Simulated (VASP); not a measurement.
# AgBr (Fm-3m) in VASP: single point with PBEsol

Aim: the single point of AgBr with PBEsol.

All numbers are computed with VASP 6.6.1; they aren't measurements. Logs are shortened: lines on timing, memory, paths and dates and some standing lists are left out, and cuts for length are marked.

## (1) The cell of the first run

Symmetry: Fm-3m, No. 225, cubic system. The conventional cell has a = 5.674 Å, b = 5.674 Å, c = 5.674 Å, α = 90.00°, β = 90.00°, γ = 90.00°. Ag (site symmetry m-3m) has 6 Br at 2.84 Å within 3.7 Å. Within 3.7 Å of Br (site symmetry m-3m) lie 6 Ag at 2.84 Å.

## (2) Single point, PBEsol, non-collinear spin, zero start, spin-orbit coupling

Contents of POSCAR:

```
AgBr
1.0
    0.0000000000      2.8369976677      2.8369976677
    2.8369976677      0.0000000000      2.8369976677
    2.8369976677      2.8369976677      0.0000000000
Ag Br
1 1
Direct
    0.0000000000      0.0000000000      0.0000000000
    0.5000000000      0.5000000000      0.5000000000
```

Contents of INCAR.step1:

```
  PREC = Accurate
  ENCUT = 400
  EDIFF = 1E-6
  ISMEAR = 0
  SIGMA = 0.1
  LREAL = False
  LASPH = True
  NELM = 200
  ALGO = Normal
  ISIF = 2
  LWAVE = False
  LCHARG = True
  LNONCOLLINEAR = True
  MAGMOM = 0 0 0 0 0 0
  LSORBIT = True
  GGA_COMPAT = False
  LORBMOM = True
  LMAXMIX = 4
  GGA = PS
  NBANDS = 30
  NEDOS = 2001
  LORBIT = 11
```

Contents of KPOINTS.step1:

```
Automatic mesh
0
Gamma
  12 12 12
```

Contents of INCAR.step2:

```
  PREC = Accurate
  ENCUT = 400
  EDIFF = 1E-6
  ISMEAR = -5
  SIGMA = 0.1
  LREAL = False
  LASPH = True
  NELM = 200
  ALGO = Normal
  ISIF = 2
  LWAVE = False
  LCHARG = False
  LNONCOLLINEAR = True
  MAGMOM = 0 0 0 0 0 0
  LORBIT = 11
  LSORBIT = True
  GGA_COMPAT = False
  LORBMOM = True
  LMAXMIX = 4
  GGA = PS
  NBANDS = 30
  NEDOS = 1001
  ICHARG = 11
```

Contents of KPOINTS.step2:

```
Automatic mesh
0
Gamma
  18 18 18
```

Potentials or basis: VASP PAW PBE potentials, release 64 (Ag, Br).

The run is started by

```console
$ cat potpaw_PBE.64/Ag/POTCAR potpaw_PBE.64/Br/POTCAR > POTCAR
$ cp INCAR.step1 INCAR
$ cp KPOINTS.step1 KPOINTS
$ mpirun -np 1 vasp_ncl > vasp.out
$ cp INCAR.step2 INCAR
$ cp KPOINTS.step2 KPOINTS
$ mpirun -np 1 vasp_ncl > vasp.out
```

OUTCAR:

```text
PREC = Accurate
   ENCUT = 400
   EDIFF = 1E-6
   ISMEAR = -5
   LREAL = False
   LASPH = True
   NELM = 200
   ISIF = 2
   LNONCOLLINEAR = True
   LORBIT = 11
   LSORBIT = True
   GGA = PS
   ICHARG = 11

 ion  position               nearest neighbor table
   1  0.000  0.000  0.000-   2 2.84   2 2.84   2 2.84   2 2.84   2 2.84   2 2.84
   2  0.500  0.500  0.500-   1 2.84   1 2.84   1 2.84   1 2.84   1 2.84   1 2.84

  LATTYP: Found a face centered cubic cell.
 ALAT       =     5.6739953354

  Lattice vectors:

 A1 = (   0.0000000000,   2.8369976677,   2.8369976677)
 A2 = (   2.8369976677,   0.0000000000,   2.8369976677)
 A3 = (   2.8369976677,   2.8369976677,   0.0000000000)

Analysis of symmetry for initial positions (statically):
=====================================================================
 Subroutine PRICEL returns:
 Original cell was already a primitive cell.

 Routine SETGRP: Setting up the symmetry group for a
 face centered cubic supercell.

 Subroutine GETGRP returns: Found 48 space group operations
 (whereof 48 operations were pure point group operations)
 out of a pool of 48 trial point group operations.

The static configuration has the point symmetry O_h .

Analysis of symmetry for dynamics (positions and initial velocities):
=====================================================================
 Subroutine PRICEL returns:
 Original cell was already a primitive cell.

 Routine SETGRP: Setting up the symmetry group for a
 face centered cubic supercell.

 Subroutine GETGRP returns: Found 48 space group operations
 (whereof 48 operations were pure point group operations)
 out of a pool of 48 trial point group operations.

The dynamic configuration has the point symmetry O_h .

Analysis of structural, dynamic, and magnetic symmetry:
=====================================================================
 Subroutine PRICEL returns:
 Original cell was already a primitive cell.

 Routine SETGRP: Setting up the symmetry group for a
 face centered cubic supercell.

 Subroutine GETGRP returns: Found 48 space group operations
 (whereof 48 operations were pure point group operations)
 out of a pool of 48 trial point group operations.

The overall configuration has the point symmetry O_h .

 Subroutine INISYM returns: Found 48 space group operations
 (whereof 48 operations are pure point group operations),
 and found     1 'primitive' translations

----------------------------------------------------------------------------------------

                                     Primitive cell

  volume of cell :      45.6675

  direct lattice vectors                    reciprocal lattice vectors
     0.000000000  2.836997668  2.836997668    -0.176242655  0.176242655  0.176242655
     2.836997668  0.000000000  2.836997668     0.176242655 -0.176242655  0.176242655
     2.836997668  2.836997668  0.000000000     0.176242655  0.176242655 -0.176242655

  length of vectors
     4.012120578  4.012120578  4.012120578     0.305261232  0.305261232  0.305261232

  position of ions in fractional coordinates (direct lattice)
     0.000000000  0.000000000  0.000000000
     0.500000000  0.500000000  0.500000000

  ion indices of the primitive-cell ions
   primitive index   ion index
                 1           1
                 2           2

----------------------------------------------------------------------------------------

 KPOINTS: Automatic mesh

Automatic generation of k-mesh.
 Grid dimensions read from file:
 generate k-points for:   18   18   18

 Generating k-lattice:

  Cartesian coordinates                     Fractional coordinates (reciprocal lattice)
    -0.009791259  0.009791259  0.009791259     0.055555556  0.000000000  0.000000000
     0.009791259 -0.009791259  0.009791259     0.000000000  0.055555556  0.000000000
     0.009791259  0.009791259 -0.009791259     0.000000000  0.000000000  0.055555556

  Length of vectors
     0.016958957  0.016958957  0.016958957

  Shift w.r.t. Gamma in fractional coordinates (k-lattice)
     0.000000000  0.000000000  0.000000000

 TETIRR: Found    806 inequivalent tetrahedra from    34992

 Subroutine IBZKPT returns following result:
 ===========================================

 Found    195 irreducible k-points:

 Following reciprocal coordinates:
            Coordinates               Weight
  0.000000  0.000000  0.000000      1.000000
  0.055556  0.000000  0.000000      8.000000
  0.111111  0.000000  0.000000      8.000000
  0.166667  0.000000  0.000000      8.000000
[... 49 lines left out ...]
   PSTRESS=    0.0 pullay stress
   NELECT =      18.0000    total number of electrons
   NUPDOWN=      -1.0000    fix difference up-down
   EMIN   =  10.00;   EMAX   =-10.00  energy-range for DOS
   EFERMI =   0.00;   METHOD = LEGACY
   ISMEAR =    -5;   SIGMA  =   0.10  broadening in eV -4-tet -1-fermi 0-gaus
   EFERMI_NEDOS =   21; number of points for ismear=-14 and -15
   IALGO  =     38    algorithm
   IMIX   =      4    mixing-type and parameters
     AMIX     =   0.40;   BMIX     =  1.00
     AMIX_MAG =   1.60;   BMIX_MAG =  1.00
  volume/ion in A,a.u.               =      22.83       154.09
  Fermi-wavevector in a.u.,A,eV,Ry     =   1.200319  2.268274 19.602808  1.440766
  Thomas-Fermi vector in A             =   2.336158
   LORBIT       =     11    0 simple, 1 ext, 2 COOP (PROOUT), +10 PAW based schemes
   GGA     = PS    functional components
   LHFCALC =     F    Hartree Fock is set to
   AEXX    =    0.0000 exact exchange contribution
   IVDW    =     0    specifies the selected vdW correction
   LEPSILON=     F    determine dielectric tensor
   LRPA    =     F    only Hartree local field effects (RPA)
 Fermi weights with tetrahedron method with Bloechl corrections
  energy-cutoff  :      400.00
  volume of cell :       45.67
 maximum number of plane-waves:      1738
 NGX is ok and might be reduce to    28

 number of electron      18.0000006 magnetization      -0.0000000     -0.0000000     -0.0000000

 Free energy of the ion-electron system (eV)
  ---------------------------------------------------
  ext. energy  EPLUGINS =         0.00000000
  ---------------------------------------------------
  free energy    TOTEN  =        -5.74659555 eV

  energy without entropy =       -5.74659555  energy(sigma->0) =       -5.74659555

 E-fermi :   4.0203     XC(G=0): -10.2657

 val. band max:        4.0182131459   @ k =   0.5000   0.0000   0.0000
 cond. band min:       4.4338336305   @ k =   0.0000   0.0000   0.0000
 fundamental gap:      0.4156204846
 Fermi energy:         4.0202886200

 k-point     1 :       0.0000    0.0000    0.0000
  band No.  band energies     occupation
      1     -11.4100      1.00000
      2     -11.4100      1.00000
      3       0.6369      1.00000
      4       0.6369      1.00000
      5       0.6369      1.00000
      6       0.6369      1.00000
[... 781 lines left out ...]
     29      15.2839      0.00000
     30      15.2839      0.00000

 [... further k-points ...]

------------------------ aborting loop because EDIFF is reached ----------------------------------------

  FORCE on cell =-STRESS in cart. coord.  units (eV):
  Direction    XX          YY          ZZ          XY          YZ          ZX
  --------------------------------------------------------------------------------------
  -------------------------------------------------------------------------------------
  Total       -0.0644190     -0.0644190     -0.0644190      0.0000000      0.0000000      0.0000000
  in kB       -2.2600492     -2.2600492     -2.2600492      0.0000000      0.0000000      0.0000000
  external PRESSURE =      -2.2600492 kB  Pullay stress =       0.0000000 kB

 VOLUME and BASIS-vectors are now :
 -----------------------------------------------------------------------------
  energy-cutoff  :      400.00
  volume of cell :       45.67
      direct lattice vectors                 reciprocal lattice vectors
     0.000000000  2.836997668  2.836997668    -0.176242655  0.176242655  0.176242655
     2.836997668  0.000000000  2.836997668     0.176242655 -0.176242655  0.176242655
     2.836997668  2.836997668  0.000000000     0.176242655  0.176242655 -0.176242655

 POSITION                                       TOTAL-FORCE (eV/Angst)
 -----------------------------------------------------------------------------------
      0.00000      0.00000      0.00000        -0.000000     -0.000000      0.000000
      2.83700      2.83700      2.83700         0.000000      0.000000     -0.000000
 -----------------------------------------------------------------------------------
    total drift:                               -0.000000      0.000000      0.000000

  FREE ENERGIE OF THE ION-ELECTRON SYSTEM (eV)
  ---------------------------------------------------
  free  energy   TOTEN  =        -5.7465955479 eV

  energy  without entropy=       -5.7465955479  energy(sigma->0) =       -5.74659555

 orbital moment (x)

 # of ion     p       d       tot
 ----------------------------------------
  1         0.000  -0.000  -0.000
  2         0.000   0.000   0.000
 ----------------------------------------
            0.000  -0.000  -0.000

 orbital moment (y)

 # of ion     p       d       tot
 ----------------------------------------
  1         0.000  -0.000  -0.000
  2         0.000   0.000   0.000
 ----------------------------------------
            0.000  -0.000  -0.000

 orbital moment (z)

 # of ion     p       d       tot
 ----------------------------------------
  1         0.000   0.000   0.000
  2         0.000   0.000   0.000
 ----------------------------------------
            0.000   0.000   0.000

 Spin-Orbit-Coupling matrix elements

 Ion:    1  E_soc:     -0.0406067
 l=   1
     0.0000000    -0.0011879    -0.0011879
    -0.0011879     0.0000000    -0.0011879
    -0.0011879    -0.0011879     0.0000000
 l=   2
     0.0000000    -0.0011254     0.0000000    -0.0011254    -0.0044545
    -0.0011254     0.0000000    -0.0033409    -0.0011254    -0.0011136
     0.0000000    -0.0033409     0.0000000    -0.0033409     0.0000000
    -0.0011254    -0.0011254    -0.0033409     0.0000000    -0.0011136
    -0.0044545    -0.0011136     0.0000000    -0.0011136     0.0000000
 l=   3
     0.0000000     0.0000000     0.0000000     0.0000000     0.0000000     0.0000000     0.0000000
     0.0000000     0.0000000     0.0000000     0.0000000     0.0000000     0.0000000     0.0000000
     0.0000000     0.0000000     0.0000000     0.0000000     0.0000000     0.0000000     0.0000000
     0.0000000     0.0000000     0.0000000     0.0000000     0.0000000     0.0000000     0.0000000
     0.0000000     0.0000000     0.0000000     0.0000000     0.0000000     0.0000000     0.0000000
     0.0000000     0.0000000     0.0000000     0.0000000     0.0000000     0.0000000     0.0000000
     0.0000000     0.0000000     0.0000000     0.0000000     0.0000000     0.0000000     0.0000000

 Ion:    2  E_soc:     -0.0571140
 l=   1
     0.0000000    -0.0095042    -0.0095042
    -0.0095042     0.0000000    -0.0095042
    -0.0095042    -0.0095042     0.0000000
 l=   2
     0.0000000     0.0000004     0.0000000     0.0000004    -0.0000152
     0.0000004     0.0000000    -0.0000114     0.0000004    -0.0000038
     0.0000000    -0.0000114     0.0000000    -0.0000114     0.0000000
     0.0000004     0.0000004    -0.0000114     0.0000000    -0.0000038
    -0.0000152    -0.0000038     0.0000000    -0.0000038     0.0000000
 l=   3
     0.0000000     0.0000000     0.0000000     0.0000000     0.0000000     0.0000000     0.0000000
     0.0000000     0.0000000     0.0000000     0.0000000     0.0000000     0.0000000     0.0000000
     0.0000000     0.0000000     0.0000000     0.0000000     0.0000000     0.0000000     0.0000000
     0.0000000     0.0000000     0.0000000     0.0000000     0.0000000     0.0000000     0.0000000
     0.0000000     0.0000000     0.0000000     0.0000000     0.0000000     0.0000000     0.0000000
     0.0000000     0.0000000     0.0000000     0.0000000     0.0000000     0.0000000     0.0000000
     0.0000000     0.0000000     0.0000000     0.0000000     0.0000000     0.0000000     0.0000000

 total charge

# of ion       s       p       d       tot
------------------------------------------
    1        0.240   0.170   9.337   9.747
    2        1.610   3.171   0.032   4.812
--------------------------------------------------
tot          1.850   3.340   9.369  14.560

 magnetization (x)

# of ion       s       p       d       tot
------------------------------------------
    1       -0.000   0.000  -0.000  -0.000
    2        0.000   0.000  -0.000   0.000
--------------------------------------------------
tot         -0.000   0.000  -0.000  -0.000

 magnetization (y)

# of ion       s       p       d       tot
------------------------------------------
    1        0.000   0.000   0.000   0.000
    2        0.000  -0.000   0.000  -0.000
--------------------------------------------------
tot          0.000  -0.000   0.000   0.000

 magnetization (z)

# of ion       s       p       d       tot
------------------------------------------
    1       -0.000  -0.000  -0.000  -0.000
    2        0.000   0.000   0.000   0.000
--------------------------------------------------
tot         -0.000  -0.000  -0.000  -0.000
```

Run time: 7.4 min. Hardware: 1 thread of Intel Xeon 8259CL, shared host; peak memory 0.43 GiB.

What came out:

```
Net moment                                            : 0.00 μB per cell
Valence electrons inside the program's atomic spheres : Ag 9.75; Br 4.81
```

Moments on the atoms (μB; x, y, z):
```
Ag  0.00 0.00 0.00
Br  0.00 0.00 0.00
```

Caveat: the PAW data sets were made with another functional, which shifts forces and pressure a little.
